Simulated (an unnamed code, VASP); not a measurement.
# Bi: VASP beside the unnamed code

Contents of INCAR:

```
SYSTEM = Bi
PREC = Accurate
ENCUT = 520
EDIFF = 1E-6
ISMEAR = 0
SIGMA = 0.15
LREAL = .False.
LASPH = .True.
NELM = 100
ALGO = Normal
ISIF = 2
LWAVE = .False.
LCHARG = .False.
GGA = PS
IVDW = 12
NBANDS = 14
```

The input KPOINTS:

```
Automatic mesh
0
Gamma
  16 16 16
  0 0 0
```

POSCAR

```
Bi
1.0
   -1.8789461326      1.8789461326      2.0137131183
    1.8789461326     -1.8789461326      2.0137131183
    1.8789461326      1.8789461326     -2.0137131183
Bi
1
Direct
    0.0000000000      0.0000000000      0.0000000000
```

Input for the unnamed code:

```yaml
crystal:
  lattice:
    - [-1.8789461326, 1.8789461326, 2.0137131183]
    - [1.8789461326, -1.8789461326, 2.0137131183]
    - [1.8789461326, 1.8789461326, -2.0137131183]
  atoms:
    - { symbol: Bi, position: [0.0, 0.0, 0.0] }
basis:
  ecutwfc: 420
kpoints:
  mp_grid: { grid: [16, 16, 16] }
hamiltonian:
  xc: pbesol
  pseudopotentials: { kind: paw }
  dispersion: d3bj
scf:
  occupations: { method: gaussian, width: 0.15 }
output:
  forces: true
  stress: true
  eigenvalues: true
```

Change from the starting cell: strain +e along x and -e along y +0.0000, strain +e along z and -e/2 along x and y +0.0467.

Alike in both runs: task single point; functional PBEsol; dispersion D3(BJ); k mesh 16 × 16 × 16; occupations gaussian, width 0.15 eV; no spin polarisation.

|  | VASP | unnamed code |
| --- | --- | --- |
| version | VASP 6.6.1 | unnamed code |
| potentials or method | VASP PAW PBE potentials, release 64 (Bi_d) | scalar-relativistic, plane waves, PAW |
| plane-wave cutoff (eV) | 520 | 420 |
| valence electrons in the cell | 15 | 15 |

|  | VASP | unnamed code | unnamed code less VASP |
| --- | --- | --- | --- |
| gap on the k mesh at the Fermi level (eV) | none | none | - |
| pressure (GPa) | 0.2 | 0.3 | +0.05 |
| traceless stress, the component that is largest in VASP (GPa) | -1.03 | -1.03 | -0.005 |

VASP's potentials were made for PBE, not for PBEsol. A gap of «none» marks a metal or a gap that the smearing closes.

Neither program's run includes spin-orbit coupling.

Run times:

- unnamed code: 10 s of wall time on 1 thread of an Arm Neoverse N1, started by `dft run input.yaml --threads 1 --pin off --max-ram 2048MiB --backend cpu --events-out ev --progress --plain --runs-dir out`.

Each time is that of a single run on a shared host, so it is rough. A run may also have computed things that aren't shown. The unnamed code was a development build.
